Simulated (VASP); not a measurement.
**HfB5C2: relaxation of cell and atoms with PBE**

Crystal: HfB5C2.

```
Hf B C
1.0
     3.21579    0.00000    0.00000
    -1.60789    2.78495    0.00000
     0.00000    0.00000    8.03947
Hf B C
1 5 2
Direct
  0.00000 0.00000 0.00000
  0.33333 0.66667 0.80000
  0.66667 0.33333 0.80000
  0.00000 0.00000 0.50000
  0.66667 0.33333 0.20000
  0.33333 0.66667 0.20000
  0.00000 0.00000 0.70000
  0.00000 0.00000 0.30000
```

| Quantity | Value |
| --- | --- |
| Program | VASP 6.6.1 |
| Task | relaxation of cell and atoms |
| Functional | PBE |
| Potentials or basis | VASP PAW PBE potentials, release 64 (Hf_pv, B, C) |
| Cutoff | 600 eV |
| k mesh | 6 × 6 × 2 |
| Occupations | gaussian, width 0.2 eV |
| Spin | no spin polarisation |
| Dipole correction | no |
| Further INCAR settings | ALGO = Normal; EDIFF = 1e-07; IBRION = 2; EDIFFG = -0.08; NSW = 36; ISIF = 3 |

```
Relaxed volume                        : 8.63 Å³/atom
Relaxed cell                          : a = 3.123 Å, b = 3.123 Å, c = 8.178 Å, α = 90.00°, β = 90.00°, γ = 120.00°
Space group after relaxing (to 0.1 Å) : P6/mmm (No. 191)
Energy gained by relaxing             : 95.8 meV/atom
Ionic steps                           : 11
Pressure after relaxing               : 0.0 GPa
Largest force after relaxing          : 0.020 eV/Å
Band gap on the k mesh                : zero (an odd number of electrons rules out a gap without spin polarisation)
```

Forces on the atoms (eV/Å):
```
Hf   0.000  0.000  0.000
B    0.000  0.000  0.000
B    0.000  0.000  0.000
B    0.000  0.000  0.000
B    0.000  0.000  0.000
B    0.000  0.000  0.000
C    0.000  0.000  0.020
C    0.000  0.000 -0.020
```

Stress tensor (GPa, compression positive):
```
-0.14  0.00  0.00
 0.00 -0.14  0.00
 0.00  0.00  0.27
```

Step by step:
| step | energy change (eV) | largest force (eV/Å) | pressure (GPa) | volume (Å³) |
| --- | --- | --- | --- | --- |
| 1 | 0.0000 | 3.7046 | -8.23 | 72.00 |
| 2 | -0.4553 | 2.3785 | 12.47 | 67.28 |
| 3 | -0.6340 | 0.4682 | 4.00 | 68.74 |
| 4 | -0.6343 | 0.4631 | 4.33 | 68.67 |
| 5 | -0.7235 | 0.1780 | -1.64 | 70.37 |
| 6 | -0.7246 | 0.2406 | -2.35 | 70.59 |
| 7 | -0.7570 | 0.1467 | -1.65 | 69.78 |
| 8 | -0.7613 | 0.3357 | -1.15 | 69.34 |
| 9 | -0.7607 | 0.1860 | 2.34 | 68.34 |
| 10 | -0.7654 | 0.0880 | 0.51 | 68.86 |
| 11 | -0.7661 | 0.0203 | 0.00 | 69.08 |

Final structure:
```yaml
crystal:
  lattice:
    - [3.12313, 0.00000, 0.00000]
    - [-1.56156, 2.70471, 0.00000]
    - [0.00000, 0.00000, 8.17758]
  atoms:
    - { symbol: Hf, position: [0.00000, 0.00000, 0.00000] }
    - { symbol: B, position: [0.33333, 0.66667, 0.79302] }
    - { symbol: B, position: [0.66667, 0.33333, 0.79302] }
    - { symbol: B, position: [0.00000, 0.00000, 0.50000] }
    - { symbol: B, position: [0.66667, 0.33333, 0.20698] }
    - { symbol: B, position: [0.33333, 0.66667, 0.20698] }
    - { symbol: C, position: [0.00000, 0.00000, 0.67835] }
    - { symbol: C, position: [0.00000, 0.00000, 0.32165] }
```

Levels at points of the mesh, in eV from the Fermi level:
| k point | band 14 | band 15 | band 16 | band 17 | band 18 | band 19 | band 20 | band 21 |
| --- | --- | --- | --- | --- | --- | --- | --- | --- |
| (0.00, 0.00, 0.00) | -2.76 | -2.76 | -2.34 | -2.34 | -0.34 | 1.66 | 2.17 | 2.31 |
| (0.50, 0.00, 0.00) | -5.45 | -1.65 | -0.18 | -0.14 | 0.00 | 0.62 | 1.71 | 1.74 |
| (0.00, 0.00, 0.50) | -2.35 | -2.35 | -2.30 | -2.30 | -0.08 | 1.46 | 1.46 | 1.85 |
| (0.50, 0.00, 0.50) | -4.53 | -2.03 | -0.89 | -0.27 | 0.03 | 1.50 | 2.18 | 2.28 |

Wall time 5.7 min on 1 thread of Intel Xeon 8481C (shared host), peak memory 0.24 GiB.

Caveat: the k points lie up to 0.39 Å⁻¹ apart in the final cell, too coarse for converged energies and pressures of a metal; spin-orbit coupling is left out, which moves the levels of the heavy elements; an odd number of electrons without spin polarisation forces a metal; a magnetic or distorted state may lie lower.
